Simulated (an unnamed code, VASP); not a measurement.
**Si2Ge3: VASP beside the unnamed code**

File INCAR:

```
PREC = Accurate
ENCUT = 520
EDIFF = 1E-6
ISMEAR = 0
SIGMA = 0.1
LREAL = F
LASPH = T
NELM = 60
ALGO = Normal
ISIF = 2
LWAVE = F
LCHARG = F
GGA = PE
NBANDS = 33
```

KPOINTS

```
regular mesh
0
Gamma
  4 4 4
```

The input POSCAR:

```
Si2Ge3
1.0
    4.0109328100      0.0000000000      0.0000000000
    0.0000000000      4.0109328100      0.0000000000
    0.0000000000      0.0000000000      6.4433883500
Si Ge
2 3
Direct
    0.0000000000      0.0000000000      0.7761485900
    0.0000000000      0.0000000000      0.2238514100
    0.5000000000      0.5000000000      0.1977311800
    0.5000000000      0.5000000000      0.8022688200
    0.0000000000      0.0000000000      0.0000000000
```

Input for the unnamed code:

```yaml
crystal:
  lattice:
    - [4.01093281, 0.0, 0.0]
    - [0.0, 4.01093281, 0.0]
    - [0.0, 0.0, 6.44338835]
  atoms:
    - { symbol: Si, position: [0.0, 0.0, 0.77614859] }
    - { symbol: Si, position: [0.0, 0.0, 0.22385141] }
    - { symbol: Ge, position: [0.5, 0.5, 0.19773118] }
    - { symbol: Ge, position: [0.5, 0.5, 0.80226882] }
    - { symbol: Ge, position: [0.0, 0.0, 0.0] }
basis:
  ecutwfc: 420
kpoints:
  mp_grid: { grid: [4, 4, 4] }
hamiltonian:
  xc: pbe
scf:
  occupations: { method: gaussian, width: 0.1 }
  lower_state_search: "off"
output:
  forces: true
  stress: true
  eigenvalues: true
```

Alike in both runs: task single point; functional PBE; k mesh 4 × 4 × 4; occupations gaussian, width 0.1 eV; no spin polarisation.

```csv
,VASP,unnamed code
version,VASP 6.6.1,unnamed code
potentials or method,"VASP PAW PBE potentials, release 64 (Si, Ge_d)","scalar-relativistic, plane waves, PAW"
plane-wave cutoff (eV),520,420
valence electrons in the cell,50,50
```

|  | VASP | unnamed code | unnamed code less VASP |
| --- | --- | --- | --- |
| gap on the k mesh at the Fermi level (eV) | none | none | - |
| rms of the force components (eV/Å) | 23.772 | 22.379 | -1.3923 |

Atom by atom the forces differ by 1.393 eV/Å (rms over components). A gap of «none» marks a metal or a gap that the smearing closes. The functional is the same, so the differences come from potentials, cutoffs and numerics.

The k mesh is coarse, so the values compare programs but aren't converged.

Cost of the runs:

|  | VASP | unnamed code |
| --- | --- | --- |
| wall time | not given | 3.1 s |
| run on | 1 core | 1 thread |
| processor | AMD EPYC 7571 | Arm Neoverse V2 |
| launch command | `mpirun -np 1 vasp_std > vasp.out` | `dft run input.yaml --threads 1 --pin off --max-ram 2560MiB --backend cpu --events-out ev --progress --plain --runs-dir out` |

Each time is that of a single run on a host shared with other jobs, which can slow it. A time includes anything else that the run computed. The unnamed code was a development build.
